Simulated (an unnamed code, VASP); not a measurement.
**Two plane-wave programs on Rh**

```xyz
1
Lattice="0.0000 1.9002 1.9002 1.9002 0.0000 1.9002 1.9002 1.9002 0.0000" Properties=species:S:1:pos:R:3 pbc="T T T"
Rh    0.0000    0.0000    0.0000
```

Alike in both runs: functional r2SCAN; k mesh 14 × 14 × 14; occupations fermi-dirac, width 0.05 eV; collinear spin.

The unnamed code relaxed the structure, and its values are those at the end. VASP's run is a single point on that final structure, the one shown.

```csv
,VASP,unnamed code
version,VASP 6.6.1,unnamed code
potentials or method,"VASP PAW PBE potentials, release 64 (Rh_pv)","plane waves (500 eV) with PAW (set soft_1), scalar-relativistic"
plane-wave cutoff (eV),550,500
valence electrons in the cell,15,17
```

|  | VASP | unnamed code | unnamed code less VASP |
| --- | --- | --- | --- |
| pressure (GPa) | 1.1 | 0.0 | -1.13 |
| net moment per atom (μB) | 0.00 | 0.00 | 0.000 |

VASP's potentials were made for PBE, not for r2SCAN. With one functional, cell and mesh, what is left measures potentials, basis and numerics. VASP's potentials hold 15 valence electrons a cell and the unnamed code's 17, so a difference there can come from the potentials and not from the codes. The unnamed code's warnings: seeded moment not kept.

Time and hardware:

|  | unnamed code | VASP |
| --- | --- | --- |
| wall time | 20 s | not given |
| run on | 2 threads | 1 core |
| processor | AMD EPYC 7R43 (Zen 3) | virtual AMD Turin |
| launch command | `dft run input.yaml --threads 2 --pin off --max-ram 5120MiB --backend cpu --events-out ev --progress --plain --runs-dir out` | `mpirun -np 1 vasp_std > vasp.out` |

Each run was timed once on a shared host, so it is rough. The unnamed code's time covers its whole relaxation, of 4 steps. The unnamed code was a development build.
